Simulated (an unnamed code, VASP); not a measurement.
**Ta12F in VASP and in the unnamed code**

```
Ta F
1.0
     5.63410    0.00000    0.00000
    -1.87803    5.31188    0.00000
     0.00000    0.00000   21.44442
Ta F
12 1
Direct
  0.25000 0.25000 0.18653
  0.25000 0.75000 0.18653
  0.75000 0.25000 0.18653
  0.75000 0.75000 0.18653
  0.00000 0.00000 0.29016
  0.00000 0.50000 0.29016
  0.50000 0.00000 0.29016
  0.50000 0.50000 0.29016
  0.25000 0.25000 0.39378
  0.25000 0.75000 0.39378
  0.75000 0.25000 0.39378
  0.75000 0.75000 0.39378
  0.50000 0.50000 0.44741
```

Alike in both runs: task single point; functional LDA; k mesh 5 × 5 × 1; occupations gaussian, width 0.1 eV; collinear spin.

```csv
,VASP,unnamed code
version,VASP 6.6.1,unnamed code
potentials or method,"VASP PAW LDA potentials, release 64 (Ta_pv, F)","scalar-relativistic, plane waves, PAW"
plane-wave cutoff (eV),520,420
valence electrons in the cell,139,163
```

VASP gave:

```
gap on the k mesh at the Fermi level (eV) : none
rms of the force components (eV/Å)        : 0.755
net moment per atom (μB)                  : 0.00
```

**Question.** Which values does the unnamed code return?

**Answer.** gap on the k mesh at the Fermi level (eV): none; rms of the force components (eV/Å): 0.727; net moment per atom (μB): 0.00.

The unnamed code warns that its potentials were made for another functional, while VASP's fit it. LDA's correlation is that of Perdew and Zunger in VASP and of Perdew and Wang (1992) in the unnamed code. Atom by atom the forces differ by 0.035 eV/Å (rms over components). A gap of «none» marks a metal or a gap that the smearing closes. VASP's potentials hold 139 valence electrons a cell and the unnamed code's 163, so a difference there can come from the potentials and not from the codes. The unnamed code's warnings: seeded moment not kept.

Spin-orbit coupling is off throughout.

Time and hardware:

|  | VASP | unnamed code |
| --- | --- | --- |
| wall time | not given | 81 s |
| run on | 4 cores (one MPI rank each) | 2 threads |
| processor | Intel Xeon 6975P-C (Granite Rapids) | Intel Xeon Platinum 8259CL (Skylake/Cascade Lake) |
| launch command | `mpirun -np 4 vasp_std > vasp.out` | `dft run input.yaml --threads 2 --pin off --max-ram 6144MiB --backend cpu --events-out ev --progress --plain --runs-dir out` |

Each time is that of a single run on a shared host, so it is rough. A time includes anything else that the run computed. The unnamed code was a development build. These times show the scale of the cost.
